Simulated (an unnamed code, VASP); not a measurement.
## BN in VASP and in the unnamed code

```xyz
2
Lattice="0.0000 1.7899 1.7899 1.7899 0.0000 1.7899 1.7899 1.7899 0.0000" Properties=species:S:1:pos:R:3 pbc="T T T"
B     0.0000    0.0000    0.0000
N     0.8950    0.8950    0.8950
```

Alike in both runs: functional LDA; k mesh 12 × 12 × 12; occupations gaussian, width 0.02 eV; no spin polarisation.

The unnamed code relaxed the structure, and its values are those at the end. VASP's run is a single point on that final structure, the one shown.

|  | VASP | unnamed code |
| --- | --- | --- |
| version | VASP 6.6.1 | unnamed code |
| potentials or method | VASP PAW LDA potentials, release 64 (B_h, N_h) | scalar-relativistic, plane waves, PAW |
| plane-wave cutoff (eV) | 1330 | 420 |
| valence electrons in the cell | 8 | 8 |

The unnamed code gave:

- gap on the k mesh at the Fermi level (eV): 4.39
- least direct gap on the mesh (eV): 8.83
- pressure (GPa): 0.0

Estimate VASP's values.

gap on the k mesh at the Fermi level (eV): 4.38; least direct gap on the mesh (eV): 8.83; pressure (GPa): 0.9.

The unnamed code warns that its potentials were made for another functional, while VASP's fit it. LDA's correlation is that of Perdew and Zunger in VASP and of Perdew and Wang (1992) in the unnamed code.

Run times:

|  | VASP | unnamed code |
| --- | --- | --- |
| wall time | not given | 0.71 s |
| run on | 1 core | 4 threads |
| processor | AMD EPYC 7R13 (Zen 3) | Arm Neoverse V2 |
| launch command | `mpirun -np 1 vasp_std > vasp.out` | `dft run input.yaml --threads 4 --pin off --max-ram 10240MiB --backend cpu --events-out ev --progress --plain --runs-dir out` |

Each run was timed once on a shared host, so it is rough. The unnamed code's time covers its whole relaxation, of 2 steps. The unnamed code was a development build.
